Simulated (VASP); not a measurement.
# Al4N3 in VASP: notebook, part 2 of 2

VASP 6.6.1.

## (4) Single point, PBE

This run uses another cell than the first one, of 57.96 Å³/atom, 0.847 times its volume.

Input file INCAR:

```
  ALGO = Normal
  DIPOL = 0.5 0.5 0.293
  EDIFF = 1E-6
  ENCUT = 520
  GGA = PE
  GGA_COMPAT = F
  IDIPOL = 3
  ISIF = 2
  ISMEAR = 0
  LASPH = T
  LCHARG = F
  LDIPOL = T
  LREAL = F
  LWAVE = F
  NBANDS = 22
  NELM = 120
  NELMDL = -8
  PREC = Accurate
  SIGMA = 0.1
```

Input file KPOINTS:

```
k-points
0
Gamma
  6 6 1
```

Input file POSCAR:

```
Al4N3
1.0
    2.4578275870     -2.4578275870      0.0000000000
    2.4578275870      2.4578275870      0.0000000000
    0.0000000000      0.0000000000     33.5833751200
Al N
4 3
Direct
    0.7500000000      0.2500000000      0.2596709279
    0.2500000000      0.7500000000      0.2078830062
    0.2500000000      0.2500000000      0.3177073918
    0.7500000000      0.7500000000      0.3177073918
    0.7500000000      0.2500000000      0.2051342795
    0.2500000000      0.2500000000      0.3724362134
    0.7500000000      0.7500000000      0.3724362134
```

Potentials or basis: VASP PAW PBE potentials, release 64 (Al, N).

The run is started by

```bash
$ cat potpaw_PBE.64/Al/POTCAR potpaw_PBE.64/N/POTCAR > POTCAR
$ mpirun -np 1 vasp_std > vasp.out
```

OUTCAR:

```text
EDIFF = 1E-6
   ENCUT = 520
   GGA = PE
   ISIF = 2
   ISMEAR = 0
   LASPH = T
   LREAL = F
   NELM = 120
   NELMDL = -8
   PREC = Accurate

 ion  position               nearest neighbor table
   1  0.750  0.250  0.260-   5 1.83   4 2.61   3 2.61   4 2.61   3 2.61   2 3.01   2 3.01   2 3.01
                             2 3.01
   2  0.250  0.750  0.208-   5 2.46   5 2.46   5 2.46   5 2.46   1 3.01   1 3.01   1 3.01   1 3.01

   3  0.250  0.250  0.318-   6 1.84   4 2.46   4 2.46   4 2.46   4 2.46   1 2.61   1 2.61
   4  0.750  0.750  0.318-   7 1.84   3 2.46   3 2.46   3 2.46   3 2.46   1 2.61   1 2.61
   5  0.750  0.250  0.205-   1 1.83   2 2.46   2 2.46   2 2.46   2 2.46
   6  0.250  0.250  0.372-   3 1.84
   7  0.750  0.750  0.372-   4 1.84

  LATTYP: Found a simple tetragonal cell.
 ALAT       =     3.4758931075
 C/A-ratio  =     9.6617974377

  Lattice vectors:

 A1 = (   2.4578275870,  -2.4578275870,   0.0000000000)
 A2 = (   2.4578275870,   2.4578275870,   0.0000000000)
 A3 = (   0.0000000000,   0.0000000000,  33.5833751200)

Analysis of symmetry for initial positions (statically):
=====================================================================
 Subroutine PRICEL returns:
 Original cell was already a primitive cell.

 Routine SETGRP: Setting up the symmetry group for a
 simple tetragonal supercell.

 Subroutine GETGRP returns: Found  8 space group operations
 (whereof  2 operations were pure point group operations)
 out of a pool of 16 trial point group operations.

The static configuration has the point symmetry C_1h.
 The point group associated with its full space group is C_4v.

Analysis of symmetry for dynamics (positions and initial velocities):
=====================================================================
 Subroutine PRICEL returns:
 Original cell was already a primitive cell.

 Routine SETGRP: Setting up the symmetry group for a
 simple tetragonal supercell.

 Subroutine GETGRP returns: Found  8 space group operations
 (whereof  2 operations were pure point group operations)
 out of a pool of 16 trial point group operations.

The dynamic configuration has the point symmetry C_1h.
 The point group associated with its full space group is C_4v.

 Subroutine INISYM returns: Found  8 space group operations
 (whereof  2 operations are pure point group operations),
 and found     1 'primitive' translations

----------------------------------------------------------------------------------------

                                     Primitive cell

  volume of cell :     405.7487

  direct lattice vectors                    reciprocal lattice vectors
     2.457827587 -2.457827587  0.000000000     0.203431682 -0.203431682  0.000000000
     2.457827587  2.457827587  0.000000000     0.203431682  0.203431682  0.000000000
     0.000000000  0.000000000 33.583375120     0.000000000  0.000000000  0.029776638

  length of vectors
     3.475893108  3.475893108 33.583375120     0.287695844  0.287695844  0.029776638

  position of ions in fractional coordinates (direct lattice)
     0.750000000  0.250000000  0.259670928
     0.250000000  0.750000000  0.207883006
     0.250000000  0.250000000  0.317707392
     0.750000000  0.750000000  0.317707392
     0.750000000  0.250000000  0.205134280
     0.250000000  0.250000000  0.372436213
     0.750000000  0.750000000  0.372436213

[... 50 lines left out ...]
   total plane-waves  NPLWV = 196000
   dimension x,y,z NGX =    28 NGY =   28 NGZ =  250
   dimension x,y,z NGXF=    56 NGYF=   56 NGZF=  500
   ions per type =               4   3
   NGX,Y,Z   is equivalent  to a cutoff of  13.39, 13.39, 12.38 a.u.
   NGXF,Y,Z  is equivalent  to a cutoff of  26.78, 26.78, 24.75 a.u.
 SYSTEM =  unknown system
   PREC   = accura    normal or accurate (medium, high low for compatibility)
   ISTART =      0    job   : 0-new  1-cont  2-samecut
   ICHARG =      2    charge: 1-file 2-atom 10-const
   ISPIN  =      1    spin polarized calculation?
   LNONCOLLINEAR =      F non collinear calculations
   LSORBIT =      F    spin-orbit coupling
   LASPH  =      T    aspherical Exc in radial PAW
   ENCUT  =  520.0 eV  38.22 Ry    6.18 a.u.   6.46  6.46 62.44*2*pi/ulx,y,z
   NELM   =    120;   NELMIN=  2; NELMDL= -8     # of ELM steps
   EDIFF  = 0.1E-05   stopping-criterion for ELM
   LREAL  =      F    real-space projection
   EDIFFG = 0.1E-04   stopping-criterion for IOM
   NSW    =      0    number of steps for IOM
   IBRION =     -1    ionic relax: 0-MD 1-quasi-New 2-CG
   NFREE  =      0    steps in history (QN), initial steepest desc. (CG)
   ISIF   =      2    stress and relaxation
   ISYM   =      2    0-nonsym 1-usesym 2-fastsym
   POTIM  = 0.5000    time-step for ionic-motion
   TEBEG  =    0.0;   TEEND  =   0.0 temperature during run
   PSTRESS=    0.0 pullay stress
   NELECT =      27.0000    total number of electrons
   NUPDOWN=      -1.0000    fix difference up-down
   EMIN   =  10.00;   EMAX   =-10.00  energy-range for DOS
   EFERMI =   0.00;   METHOD = LEGACY
   ISMEAR =     0;   SIGMA  =   0.10  broadening in eV -4-tet -1-fermi 0-gaus
   EFERMI_NEDOS =   21; number of points for ismear=-14 and -15
   IALGO  =     38    algorithm
   IMIX   =      4    mixing-type and parameters
     AMIX     =   0.40;   BMIX     =  1.00
     AMIX_MAG =   1.60;   BMIX_MAG =  1.00
  volume/ion in A,a.u.               =      57.96       391.16
  Fermi-wavevector in a.u.,A,eV,Ry     =   0.663402  1.253649  5.987961  0.440103
  Thomas-Fermi vector in A             =   1.736770
   LORBIT       =      0    0 simple, 1 ext, 2 COOP (PROOUT), +10 PAW based schemes
   GGA     = PE    functional components
   LHFCALC =     F    Hartree Fock is set to
   AEXX    =    0.0000 exact exchange contribution
   IVDW    =     0    specifies the selected vdW correction
   LEPSILON=     F    determine dielectric tensor
   LRPA    =     F    only Hartree local field effects (RPA)
 non-spin polarized calculation
 Gauss-broadening in eV      SIGMA  =   0.10
  energy-cutoff  :      520.00
  volume of cell :      405.75
 maximum number of plane-waves:     11037
 NGX is ok and might be reduce to    28
   NGX = 13   NGY = 13   NGZ =125

 dipolmoment           0.000000      0.000000     -0.000049 electrons x Angstroem

 number of electron      27.0000001 magnetization

 dipolmoment           0.000000      0.000000      0.305147 electrons x Angstroem

 Free energy of the ion-electron system (eV)
  ---------------------------------------------------
  ext. energy  EPLUGINS =         0.00000000
  ---------------------------------------------------
  free energy    TOTEN  =       -30.69787641 eV

  energy without entropy =      -30.67619216  energy(sigma->0) =      -30.68703429

 E-fermi :  -3.2582     XC(G=0):  -2.8131

 val. band max:       -3.2656188992   @ k =   0.3333   0.1667   0.0000
 cond. band min:      -3.1541358599   @ k =   0.1667   0.1667   0.0000
 fundamental gap:      0.1114830392
 Fermi energy:        -3.2582245230

 k-point     1 :       0.0000    0.0000    0.0000
  band No.  band energies     occupation
      1     -18.1017      2.00000
      2     -18.0261      2.00000
      3     -14.3864      2.00000
      4     -12.8476      2.00000
      5      -8.7488      2.00000
      6      -6.8108      2.00000
[... 239 lines left out ...]
     21      -0.4962      0.00000
     22       3.0222      0.00000

------------------------ aborting loop because EDIFF is reached ----------------------------------------

 vacuum level on the upper side and lower side of the slab       (xc-potential included)         2.242        -2.255

  FORCE on cell =-STRESS in cart. coord.  units (eV):
  Direction    XX          YY          ZZ          XY          YZ          ZX
  --------------------------------------------------------------------------------------
  -------------------------------------------------------------------------------------
  Total       -0.7023142     -0.7023142      1.4285770      0.0000000      0.0000000      0.0000000
  in kB       -2.7732234     -2.7732234      5.6410125      0.0000000      0.0000000      0.0000000
  external PRESSURE =       0.0315219 kB  Pullay stress =       0.0000000 kB

 VOLUME and BASIS-vectors are now :
 -----------------------------------------------------------------------------
  energy-cutoff  :      520.00
  volume of cell :      405.75
      direct lattice vectors                 reciprocal lattice vectors
     2.457827587 -2.457827587  0.000000000     0.203431682 -0.203431682  0.000000000
     2.457827587  2.457827587  0.000000000     0.203431682  0.203431682  0.000000000
     0.000000000  0.000000000 33.583375120     0.000000000  0.000000000  0.029776638

 POSITION                                       TOTAL-FORCE (eV/Angst)
 -----------------------------------------------------------------------------------
      2.45783     -1.22891      8.72063         0.000000      0.000000     -0.114890
      2.45783      1.22891      6.98141         0.000000     -0.000000      0.012452
      1.22891      0.00000     10.66969         0.000000     -0.000000      0.074465
      3.68674      0.00000     10.66969         0.000000      0.000000      0.074465
      2.45783     -1.22891      6.88910        -0.000000      0.000000     -0.240946
      1.22891      0.00000     12.50767         0.000000     -0.000000      0.097227
      3.68674      0.00000     12.50767         0.000000     -0.000000      0.097227
 -----------------------------------------------------------------------------------
    total drift:                                0.000000      0.000000      0.000126

  FREE ENERGIE OF THE ION-ELECTRON SYSTEM (eV)
  ---------------------------------------------------
  free  energy   TOTEN  =       -30.6978764090 eV

  energy  without entropy=      -30.6761921645  energy(sigma->0) =      -30.68703429

 vacuum level on the upper side and lower side of the slab         5.043         0.473
```

Wall time 3.5 min (1 thread of Intel Xeon 6975P-C (Granite Rapids), shared host); peak memory 0.47 GiB.

Results:

* Free energy: -30.6979 eV
* Largest force: 0.241 eV/Å

Forces on the atoms (eV/Å):
```
Al   0.000  0.000 -0.115
Al   0.000  0.000  0.012
Al   0.000  0.000  0.074
Al   0.000  0.000  0.074
N    0.000  0.000 -0.241
N    0.000  0.000  0.097
N    0.000  0.000  0.097
```

## (5) Single point, PBE

This run uses another cell than the first one, of 53.89 Å³/atom, 0.787 times its volume.

Input file INCAR:

```
  PREC = Accurate
  ENCUT = 520
  EDIFF = 1E-6
  ISMEAR = 0
  SIGMA = 0.1
  LREAL = F
  LASPH = T
  NELM = 120
  ALGO = Normal
  ISIF = 2
  LWAVE = F
  LCHARG = F
  LDIPOL = T
  IDIPOL = 3
  DIPOL = 0.5 0.5 0.281
  GGA = PE
  NBANDS = 22
  GGA_COMPAT = F
  NELMDL = -8
```

Input file KPOINTS:

```
regular mesh
0
Gamma
  12 12 1
```

Input file POSCAR:

```
Al4N3
1.0
    2.3201705771     -2.3201705771      0.0000000000
    2.3201705771      2.3201705771      0.0000000000
    0.0000000000      0.0000000000     35.0371272089
Al N
4 3
Direct
    0.7500000000      0.2500000000      0.2432080948
    0.2500000000      0.7500000000      0.1921077354
    0.2500000000      0.2500000000      0.3092458117
    0.7500000000      0.7500000000      0.3092458117
    0.7500000000      0.2500000000      0.1882467364
    0.2500000000      0.2500000000      0.3628698348
    0.7500000000      0.7500000000      0.3628698348
```

The run is started by

```bash
$ cat potpaw_PBE.64/Al/POTCAR potpaw_PBE.64/N/POTCAR > POTCAR
$ mpirun -np 1 vasp_std > vasp.out
```

Wall time 6.9 min (1 thread of Intel Xeon 6975P-C (Granite Rapids), shared host); peak memory 0.5 GiB.

Results (log left out):

```
Free energy   : -30.8537 eV
Largest force : 0.104 eV/Å
```

Forces in eV/Å, atoms in the order of the input:
```
Al   0.000  0.000  0.092
Al   0.000  0.000  0.006
Al   0.000  0.000 -0.104
Al   0.000  0.000 -0.104
N    0.000  0.000  0.011
N    0.000  0.000  0.049
N    0.000  0.000  0.049
```

Levels at points of the mesh, in eV from the Fermi level:
```csv
k point,band 9,band 10,band 11,band 12,band 13,band 14,band 15,band 16,band 17,band 18
"(0.00, 0.00, 0.00)",-2.65,-2.65,-2.42,-0.14,0.02,2.11,2.11,2.38,2.58,2.58
"(0.50, 0.00, 0.00)",-2.17,-2.10,-1.01,-0.86,-0.50,-0.48,-0.07,0.59,2.76,3.24
"(0.50, 0.50, 0.00)",-3.18,-3.18,-2.79,-2.44,-1.65,-1.11,-1.11,1.94,2.10,2.10
```

## (6) Summary

```tsv
cell	k mesh	gap on the mesh (eV)	largest force (eV/Å)
a = 5.023, b = 5.023, c = 19.000 Å, 7 atoms	4 × 4 × 1	none	1.38
a = 3.281, b = 3.281, c = 35.037 Å, 7 atoms	6 × 6 × 1	none	0.02
a = 3.476, b = 3.476, c = 33.583 Å, 7 atoms	6 × 6 × 1	none	0.24
a = 3.281, b = 3.281, c = 35.037 Å, 7 atoms	12 × 12 × 1	none	0.10
```

Alike in all rows: task single point; level PBE; potentials or basis VASP PAW PBE potentials, release 64 (Al, N); no spin polarisation; cutoff (eV) 520; smearing gaussian 0.1 eV.

Total energies depend on the potentials used, so only differences within one code and one set of settings carry meaning.
